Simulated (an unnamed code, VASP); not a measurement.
# One calculation of TiAl, two programs

The input INCAR:

```
SYSTEM = TiAl
  PREC = Accurate
  ENCUT = 520
  EDIFF = 1E-6
  ISMEAR = 0
  SIGMA = 0.15
  LREAL = .FALSE.
  LASPH = .TRUE.
  NELM = 80
  ALGO = Fast
  ISIF = 2
  LWAVE = .FALSE.
  LCHARG = .FALSE.
  GGA = PS
  NBANDS = 23
```

KPOINTS

```
Automatic mesh
0
G
  16 16 16
  0 0 0
```

File POSCAR:

```
TiAl
1.0
   -2.8475477342      0.0000000000      0.0000000000
    0.0000000000      4.9320973526      0.0000000000
    1.4237738671     -2.4660486763     -4.6191923826
Ti Al
2 2
Direct
    0.5000000000      0.4902855597      0.0000000000
    0.0000000000     -0.0097144403      0.0000000000
    0.7500000000      0.1005673808      0.5000000000
    0.2500000000      0.6005673808      0.5000000000
```

Input for the unnamed code:

```yaml
crystal:
  lattice:
    - [-2.8475477342, 0.0, 0.0]
    - [0.0, 4.9320973526, 0.0]
    - [1.4237738671, -2.4660486763, -4.6191923826]
  atoms:
    - { symbol: Ti, position: [0.5, 0.4902855597, 0.0] }
    - { symbol: Ti, position: [0.0, -0.0097144403, 0.0] }
    - { symbol: Al, position: [0.75, 0.1005673808, 0.5] }
    - { symbol: Al, position: [0.25, 0.6005673808, 0.5] }
basis:
  ecutwfc: 520.0
kpoints:
  mp_grid: { grid: [16, 16, 16] }
hamiltonian:
  xc: pbesol
  pseudopotentials: { kind: paw, paw: { folder: soft_1 } }
scf:
  occupations: { method: gaussian, width: 0.15 }
output:
  forces: true
  stress: true
  eigenvalues: true
```

Change from the starting cell: mode 6 frozen in at +0.085 Å and mode 11 at +0.000 Å (largest displacements).

Alike in both runs: task single point; functional PBEsol; k mesh 16 × 16 × 16; occupations gaussian, width 0.15 eV; no spin polarisation.

|  | VASP | unnamed code |
| --- | --- | --- |
| version | VASP 6.6.1 | unnamed code |
| potentials or method | VASP PAW PBE potentials, release 64 (Ti_sv, Al) | scalar-relativistic, plane waves, PAW |
| plane-wave cutoff (eV) | 520 | 520 |
| valence electrons in the cell | 30 | 30 |

```csv
,VASP,unnamed code,unnamed code less VASP
gap on the k mesh at the Fermi level (eV),none,none,-
pressure (GPa),0.2,0.2,+0.01
"traceless stress, the component that is largest in VASP (GPa)",-2.41,-2.36,+0.049
rms of the force components (eV/Å),0.134,0.134,0.0000
```

VASP's potentials were made for PBE, not for PBEsol, and the unnamed code warns of the same on its side. Atom by atom the forces differ by 0.000 eV/Å (rms over components). A gap of «none» marks a metal or a gap that the smearing closes.

How long it took:

- unnamed code: 86 s of wall time on 2 threads of an Arm Neoverse N1, started by `dft run input.yaml --threads 2 --pin off --max-ram 4096MiB --backend cpu --events-out ev --progress --plain --runs-dir out`.

Each run was timed once on a host shared with other jobs, which can slow it. A run may also have computed things that aren't shown. The unnamed code was a development build.
